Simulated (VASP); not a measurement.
NbP, 22 atoms in the cell. The cell holds a disordered packing, 22 atoms: a = 7.100 Å, b = 7.257 Å, c = 7.114 Å, α = 87.90°, β = 88.43°, γ = 89.87°. 

```yaml
Program: VASP 6.6.1
Task: single point
Functional: PBE
Potentials_or_basis: VASP PAW PBE potentials, release 64 (Nb_sv, P)
Cutoff: 400 eV
k_mesh: 1 × 1 × 1, shifted
Occupations: fermi-dirac, width 0.05 eV
Spin: no spin polarisation
Dipole_correction: no
Further_INCAR_settings: ALGO = Normal; EDIFF = 1e-06; NBANDS = 116; ISYM = 0
```

Potentials or basis: VASP PAW PBE potentials, release 64 (Nb_sv, P).

The run is started by

```console
$ cat potpaw_PBE.64/Nb_sv/POTCAR potpaw_PBE.64/P/POTCAR > POTCAR
$ mpirun -np 1 vasp_std > vasp.out
```

Hardware: 1 thread of Intel Xeon 8481C (shared host).

Question: How long does it take, and how much memory?

Answer: Run time: 110 s on 1 thread of Intel Xeon 8481C, on a shared host, peak memory 0.31 GiB. Counts: scf iterations 19, k points 1.
